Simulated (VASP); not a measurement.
# Al2Cu (I4/mmm) in VASP: single point with r2SCAN

Aim: the single point of Al2Cu with r2SCAN.

Program: VASP 6.6.1. These are calculated values, not measurements. Logs are shortened: lines on timing, memory, paths and dates and some standing lists are left out, and cuts for length are marked.

**1. The cell of the first run**

The structure is tetragonal, space group I4/mmm (No. 139). Conventional cell: a = 4.176 Å, b = 4.176 Å, c = 5.562 Å, α = 90.00°, β = 90.00°, γ = 90.00°. Within 3.3 Å of Al (site symmetry -4m2) lie 4 Cu at 2.51 Å and 6 Al at 2.78 to 2.95 Å. Within 3.3 Å of Cu (site symmetry 4/mmm) lie 8 Al at 2.51 Å.

**2. Single point, r2SCAN (strain +0.030 along x and y, -0.030 along z)**

POSCAR reads:

```
Al2Cu
1.0
   -2.0881782423      2.0881782423      2.7809778880
    2.0881782423     -2.0881782423      2.7809778880
    2.0881782423      2.0881782423     -2.7809778880
Al Cu
2 1
Direct
    0.7500000000      0.2500000000      0.5000000000
    0.2500000000      0.7500000000      0.5000000000
    0.5000000000      0.5000000000      0.0000000000
```

INCAR.step1 reads:

```
SYSTEM = Al2Cu
ALGO = Normal ; EDIFF = 1E-4
ENCUT = 520 ; GGA = PE
ISMEAR = 0 ; LASPH = .TRUE.
LCHARG = .FALSE. ; LREAL = .FALSE.
LWAVE = .TRUE. ; NBANDS = 16
NELM = 60 ; PREC = Accurate
SIGMA = 0.15
```

INCAR.step2 reads:

```
SYSTEM = Al2Cu
ALGO = Normal ; EDIFF = 1E-6
ENCUT = 520 ; ISIF = 2
ISMEAR = 0 ; ISTART = 1
LASPH = .TRUE. ; LCHARG = .FALSE.
LMIXTAU = .TRUE. ; LREAL = .FALSE.
LWAVE = .FALSE. ; METAGGA = R2SCAN
NBANDS = 16 ; NELM = 60
PREC = Accurate ; SIGMA = 0.15
```

KPOINTS reads:

```
k-points
0
G
  16 16 16
  0 0 0
```

Potentials or basis: VASP PAW PBE potentials, release 64 (Al, Cu).

Command:

```bash
> cat potpaw_PBE.64/Al/POTCAR potpaw_PBE.64/Cu/POTCAR > POTCAR
> cp INCAR.step1 INCAR
> mpirun -np 1 vasp_std > vasp.out
> cp INCAR.step2 INCAR
> mpirun -np 1 vasp_std > vasp.out
```

OUTCAR:

```text
SYSTEM = Al2Cu
   EDIFF = 1E-6
   ENCUT = 520
   ISIF = 2
   ISMEAR = 0
   ISTART = 1
   LASPH = .TRUE.
   LREAL = .FALSE.
   METAGGA = R2SCAN
   NELM = 60
   PREC = Accurate

 ion  position               nearest neighbor table
   1  0.750  0.250  0.500-   3 2.51   3 2.51   3 2.51   3 2.51   2 2.78   2 2.78   2 2.95   2 2.95
                             2 2.95   2 2.95
   2  0.250  0.750  0.500-   3 2.51   3 2.51   3 2.51   3 2.51   1 2.78   1 2.78   1 2.95   1 2.95
                             1 2.95   1 2.95
   3  0.500  0.500  0.000-   1 2.51   2 2.51   1 2.51   2 2.51   2 2.51   1 2.51   2 2.51   1 2.51

  LATTYP: Found a body centered tetragonal cell.
 ALAT       =     4.1763564846
 C/A-ratio  =     1.3317722748

  Lattice vectors:

 A1 = (  -2.0881782423,   2.0881782423,   2.7809778880)
 A2 = (   2.0881782423,  -2.0881782423,   2.7809778880)
 A3 = (   2.0881782423,   2.0881782423,  -2.7809778880)

Analysis of symmetry for initial positions (statically):
=====================================================================
 Subroutine PRICEL returns:
 Original cell was already a primitive cell.

 Routine SETGRP: Setting up the symmetry group for a
 body centered tetragonal supercell.

 Subroutine GETGRP returns: Found 16 space group operations
 (whereof 16 operations were pure point group operations)
 out of a pool of 16 trial point group operations.

The static configuration has the point symmetry D_4h.

Analysis of symmetry for dynamics (positions and initial velocities):
=====================================================================
 Subroutine PRICEL returns:
 Original cell was already a primitive cell.

 Routine SETGRP: Setting up the symmetry group for a
 body centered tetragonal supercell.

 Subroutine GETGRP returns: Found 16 space group operations
 (whereof 16 operations were pure point group operations)
 out of a pool of 16 trial point group operations.

The dynamic configuration has the point symmetry D_4h.

 Subroutine INISYM returns: Found 16 space group operations
 (whereof 16 operations are pure point group operations),
 and found     1 'primitive' translations

----------------------------------------------------------------------------------------

[... 90 lines left out ...]
   LSORBIT =      F    spin-orbit coupling
   LASPH  =      T    aspherical Exc in radial PAW
   ENCUT  =  520.0 eV  38.22 Ry    6.18 a.u.   7.54  7.54  7.54*2*pi/ulx,y,z
   NELM   =     60;   NELMIN=  2; NELMDL=  0     # of ELM steps
   EDIFF  = 0.1E-05   stopping-criterion for ELM
   LREAL  =      F    real-space projection
   EDIFFG = 0.1E-04   stopping-criterion for IOM
   NSW    =      0    number of steps for IOM
   IBRION =     -1    ionic relax: 0-MD 1-quasi-New 2-CG
   NFREE  =      0    steps in history (QN), initial steepest desc. (CG)
   ISIF   =      2    stress and relaxation
   ISYM   =      2    0-nonsym 1-usesym 2-fastsym
   POTIM  = 0.5000    time-step for ionic-motion
   TEBEG  =    0.0;   TEEND  =   0.0 temperature during run
   PSTRESS=    0.0 pullay stress
   NELECT =      17.0000    total number of electrons
   NUPDOWN=      -1.0000    fix difference up-down
   EMIN   =  10.00;   EMAX   =-10.00  energy-range for DOS
   EFERMI =   0.00;   METHOD = LEGACY
   ISMEAR =     0;   SIGMA  =   0.15  broadening in eV -4-tet -1-fermi 0-gaus
   EFERMI_NEDOS =   21; number of points for ismear=-14 and -15
   IALGO  =     38    algorithm
   IMIX   =      4    mixing-type and parameters
     AMIX     =   0.40;   BMIX     =  1.00
     AMIX_MAG =   1.60;   BMIX_MAG =  1.00
  volume/ion in A,a.u.               =      16.17       109.11
  Fermi-wavevector in a.u.,A,eV,Ry     =   1.154233  2.181185 18.126422  1.332254
  Thomas-Fermi vector in A             =   2.290871
   LORBIT       =      0    0 simple, 1 ext, 2 COOP (PROOUT), +10 PAW based schemes
   METAGGA = R2SCAN    functional components
   LHFCALC =     F    Hartree Fock is set to
   AEXX    =    0.0000 exact exchange contribution
   IVDW    =     0    specifies the selected vdW correction
   LEPSILON=     F    determine dielectric tensor
   LRPA    =     F    only Hartree local field effects (RPA)
 non-spin polarized calculation
 Gauss-broadening in eV      SIGMA  =   0.15
  energy-cutoff  :      520.00
  volume of cell :       48.51
 maximum number of plane-waves:      1331
   NGX = 15   NGY = 15   NGZ = 15

 number of electron      16.9999999 magnetization

 Free energy of the ion-electron system (eV)
  ---------------------------------------------------
  ext. energy  EPLUGINS =         0.00000000
  ---------------------------------------------------
  free energy    TOTEN  =       -24.86680966 eV

  energy without entropy =      -24.85699515  energy(sigma->0) =      -24.86190241

 E-fermi :   6.7641     XC(G=0): -11.0990

 val. band max:        6.7607512390   @ k =  -0.1875   0.1250   0.0000
 cond. band min:       6.7672751727   @ k =  -0.1250   0.1250   0.1250
 fundamental gap:      0.0065239337
 Fermi energy:         6.7640793982

 k-point     1 :       0.0000    0.0000    0.0000
  band No.  band energies     occupation
      1      -3.8542      2.00000
      2       2.0994      2.00000
      3       2.1561      2.00000
      4       2.1563      2.00000
      5       2.6322      2.00000
      6       2.7376      2.00000
[... 433 lines left out ...]
      3       2.1369      2.00000
      4       2.1688      2.00000
      5       2.6243      2.00000
      6       2.7379      2.00000
[... 8 lines left out ...]
     15      13.6543      0.00000
     16      14.4788      0.00000

 [... further k-points ...]

------------------------ aborting loop because EDIFF is reached ----------------------------------------

  FORCE on cell =-STRESS in cart. coord.  units (eV):
  Direction    XX          YY          ZZ          XY          YZ          ZX
  --------------------------------------------------------------------------------------
  -------------------------------------------------------------------------------------
  Total       -1.5206803     -1.5206803      0.5561427      0.0000000      0.0000000      0.0000000
  in kB      -50.2291501    -50.2291501     18.3697897      0.0000000      0.0000000      0.0000000
  external PRESSURE =     -27.3628369 kB  Pullay stress =       0.0000000 kB

 VOLUME and BASIS-vectors are now :
 -----------------------------------------------------------------------------
  energy-cutoff  :      520.00
  volume of cell :       48.51
      direct lattice vectors                 reciprocal lattice vectors
    -2.088178242  2.088178242  2.780977888     0.000000000  0.239443161  0.179792871
     2.088178242 -2.088178242  2.780977888     0.239443161  0.000000000  0.179792871
     2.088178242  2.088178242 -2.780977888     0.239443161  0.239443161  0.000000000

 POSITION                                       TOTAL-FORCE (eV/Angst)
 -----------------------------------------------------------------------------------
     -0.00000      2.08818      1.39049        -0.000000     -0.000000     -0.000000
      2.08818     -0.00000      1.39049         0.000000      0.000000      0.000000
      0.00000      0.00000      2.78098         0.000000      0.000000      0.000000
 -----------------------------------------------------------------------------------
    total drift:                                0.000000     -0.000000      0.000000

  FREE ENERGIE OF THE ION-ELECTRON SYSTEM (eV)
  ---------------------------------------------------
  free  energy   TOTEN  =       -24.8668096618 eV

  energy  without entropy=      -24.8569951538  energy(sigma->0) =      -24.86190241
```

OUTCAR.step1:

```text
SYSTEM = Al2Cu
   EDIFF = 1E-4
   ENCUT = 520
   GGA = PE
   ISMEAR = 0
[... 684 lines left out ...]
     -0.00000      2.08818      1.39049         0.000000      0.000000     -0.000000
      2.08818     -0.00000      1.39049        -0.000000     -0.000000      0.000000
      0.00000      0.00000      2.78098        -0.000000      0.000000      0.000000
 -----------------------------------------------------------------------------------
    total drift:                                0.000000     -0.000000      0.000000

  FREE ENERGIE OF THE ION-ELECTRON SYSTEM (eV)
  ---------------------------------------------------
  free  energy   TOTEN  =       -11.7171860323 eV

  energy  without entropy=      -11.7068891598  energy(sigma->0) =      -11.71203760
```

OSZICAR.step1:

```text
N       E                     dE             d eps       ncg     rms          rms(c)
DAV:   1     0.614948471313E+02    0.61495E+02   -0.67752E+03 11192   0.111E+03
DAV:   2    -0.114971843356E+02   -0.72992E+02   -0.64416E+02 11912   0.198E+02
DAV:   3    -0.139842799175E+02   -0.24871E+01   -0.24354E+01 15256   0.419E+01
DAV:   4    -0.140388399523E+02   -0.54560E-01   -0.54540E-01 13216   0.523E+00
DAV:   5    -0.140415029437E+02   -0.26630E-02   -0.26629E-02 17584   0.128E+00    0.151E+01
DAV:   6    -0.165543739200E+02   -0.25129E+01   -0.45309E+01 12456   0.217E+02    0.126E+01
DAV:   7    -0.119152281159E+02    0.46391E+01   -0.11415E+01 13984   0.766E+01    0.263E+00
DAV:   8    -0.117412805329E+02    0.17395E+00   -0.11149E+00 15840   0.291E+01    0.153E+00
DAV:   9    -0.117180806465E+02    0.23200E-01   -0.11528E-01 17336   0.675E+00    0.293E-01
DAV:  10    -0.117200907328E+02   -0.20101E-02   -0.28387E-03 16552   0.138E+00    0.398E-01
DAV:  11    -0.117171371113E+02    0.29536E-02   -0.84851E-03 14488   0.316E+00    0.464E-02
DAV:  12    -0.117171860323E+02   -0.48921E-04   -0.50601E-04 12040   0.146E-01
   1 F= -.11717186E+02 E0= -.11712038E+02  d E =-.102969E-01
```

Wall time 17 min (1 thread of Intel Xeon 6975P-C (Granite Rapids), shared host); peak memory 0.37 GiB.

Results:

```
Free energy            : -24.8668 eV
Pressure               : -2.7 GPa
Band gap on the k mesh : zero (an odd number of electrons rules out a gap without spin polarisation)
```

Levels at points of the mesh, in eV from the Fermi level:
```
           k point  band 7  band 8  band 9  band 10  band 11  band 12
(0.00, 0.00, 0.00)    2.57    2.88    2.88     3.27     3.27     3.34
(0.50, 0.00, 0.00)   -3.96    0.35    0.85     2.90     2.95     4.40
(0.50, 0.50, 0.00)   -3.83   -2.16   -1.70     0.72     1.92     9.27
(0.50, 0.50, 0.50)   -3.70   -2.35   -2.35    -0.03     1.54     9.47
```

Caveat: the cell differs from its parent crystal (strain +0.030 along x and y, -0.030 along z); the stress differs along the axes, from -5 to 2 GPa; the PAW data sets were made with another functional, which shifts forces and pressure a little.
